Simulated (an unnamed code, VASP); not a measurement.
**CuMoH6 in VASP and in the unnamed code**

File INCAR:

```
PREC = Accurate
ENCUT = 600
EDIFF = 1E-6
ISMEAR = 0
SIGMA = 0.1
LREAL = False
LASPH = True
NELM = 100
ALGO = Normal
ISIF = 3
LWAVE = False
LCHARG = False
GGA = PE
IBRION = 2
NSW = 90
EDIFFG = -0.04
```

File KPOINTS:

```
regular mesh
0
Gamma
  4 4 4
```

POSCAR

```
CuMoH6
1.0
    0.0000000000      3.3326373600      3.3326373600
    3.3326373600      0.0000000000      3.3326373600
    3.3326373600      3.3326373600      0.0000000000
Cu H Mo
1 6 1
Direct
    0.2500000000      0.2500000000      0.2500000000
    0.8182656200      0.1817343800      0.1817343800
    0.1817343800      0.8182656200      0.8182656200
    0.1817343800      0.8182656200      0.1817343800
    0.8182656200      0.1817343800      0.8182656200
    0.1817343800      0.1817343800      0.8182656200
    0.8182656200      0.8182656200      0.1817343800
    0.5000000000      0.5000000000      0.5000000000
```

Input for the unnamed code:

```yaml
crystal:
  lattice:
    - [0.0, 3.33263736, 3.33263736]
    - [3.33263736, 0.0, 3.33263736]
    - [3.33263736, 3.33263736, 0.0]
  atoms:
    - { symbol: Cu, position: [0.25, 0.25, 0.25] }
    - { symbol: H, position: [0.81826562, 0.18173438, 0.18173438] }
    - { symbol: H, position: [0.18173438, 0.81826562, 0.81826562] }
    - { symbol: H, position: [0.18173438, 0.81826562, 0.18173438] }
    - { symbol: H, position: [0.81826562, 0.18173438, 0.81826562] }
    - { symbol: H, position: [0.18173438, 0.18173438, 0.81826562] }
    - { symbol: H, position: [0.81826562, 0.81826562, 0.18173438] }
    - { symbol: Mo, position: [0.5, 0.5, 0.5] }
basis:
  ecutwfc: 420
kpoints:
  mp_grid: { grid: [4, 4, 4] }
hamiltonian:
  xc: pbe
scf:
  occupations: { method: gaussian, width: 0.1 }
  lower_state_search: "off"
output:
  forces: true
  stress: true
  eigenvalues: true
relax:
  adjacent_minimum: "off"
  f_tol: 0.04
  max_steps: 70
  cell: { stress_tol: 0.4 }
```

Alike in both runs: task relaxation of cell and atoms; functional PBE; k mesh 4 × 4 × 4; occupations gaussian, width 0.1 eV; no spin polarisation.

|  | VASP | unnamed code |
| --- | --- | --- |
| version | VASP 6.6.1 | unnamed code |
| potentials or method | VASP PAW PBE potentials, release 64 (Cu, H, Mo_sv), cutoff 600 eV | scalar-relativistic, plane waves, PAW |
| valence electrons in the cell | 31 | 39 |

|  | VASP | unnamed code | unnamed code less VASP |
| --- | --- | --- | --- |
| gap on the k mesh at the Fermi level, each at its own relaxed structure (eV) | none | none | - |
| relaxed volume (Å³/atom) | 7.44 | 7.43 | -0.006 |
| relaxed cell length with the largest relative difference (Å) | 4.382 | 4.381 | -0.0011 |

A gap of «none» marks a metal or a gap that the smearing closes. VASP's potentials hold 31 valence electrons a cell and the unnamed code's 39, so a difference there can come from the potentials and not from the codes.

The k mesh is coarse, so the values compare programs but aren't converged. Noted on VASP's run: the volume moved by over 15 %.

Cost of the runs:

|  | VASP | unnamed code |
| --- | --- | --- |
| wall time | not given | 24 s |
| run on | 1 core | 1 thread |
| processor | Intel Xeon Platinum 8259CL (Skylake/Cascade Lake) | Intel Xeon at 2.5 GHz (Skylake/Cascade Lake) |
| launch command | `mpirun -np 1 vasp_std > vasp.out` | `dft run input.yaml --threads 1 --pin off --max-ram 2560MiB --backend cpu --events-out ev --progress --plain --runs-dir out` |

Each run was timed once on a host shared with other jobs, which can slow it. The unnamed code's time covers its whole relaxation, of 6 steps. The unnamed code was a development build. These times show the scale of the cost.
